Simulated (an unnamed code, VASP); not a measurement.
**MoSe: VASP beside the unnamed code**

```
Mo Se
1.0
     0.00000    3.16455    3.16455
     3.16455    0.00000    3.16455
     3.16455    3.16455    0.00000
Mo Se
1 1
Direct
  0.00000 0.00000 0.00000
  0.25000 0.25000 0.25000
```

Alike in both runs: task single point; functional PBE; k mesh 12 × 12 × 12; occupations gaussian, width 0.1 eV; no spin polarisation; Hubbard terms Mo d U = 4.38 eV.

```csv
,VASP,unnamed code
version,VASP 6.6.1,unnamed code
potentials or method,"VASP PAW PBE potentials, release 64 (Mo_sv, Se)","scalar-relativistic, plane waves, PAW"
plane-wave cutoff (eV),520,420
valence electrons in the cell,20,30
```

The unnamed code gave:

* gap on the k mesh at the Fermi level (eV): 1.65
* least direct gap on the mesh (eV): 1.68
* pressure (GPa): -6.4

Q: Which values does VASP return?

A: gap on the k mesh at the Fermi level (eV): 0.76; least direct gap on the mesh (eV): 0.76; pressure (GPa): -6.4.

The programs project onto different local orbitals, so the same U acts differently, and such runs can settle in different states. VASP's potentials hold 20 valence electrons a cell and the unnamed code's 30, so a difference there can come from the potentials and not from the codes.

Run times:

|  | VASP | unnamed code |
| --- | --- | --- |
| wall time | not given | 8.8 s |
| run on | 1 core | 1 thread |
| processor | Intel Xeon 6975P-C (Granite Rapids) | Intel Xeon Platinum 8375C (Ice Lake) |
| launch command | `mpirun -np 1 vasp_std > vasp.out` | `dft run input.yaml --threads 1 --pin off --max-ram 2560MiB --backend cpu --events-out ev --progress --plain --runs-dir out` |

Each time is that of a single run on a host shared with other jobs, which can slow it. A run may also have computed things that aren't shown. The unnamed code was a development build.
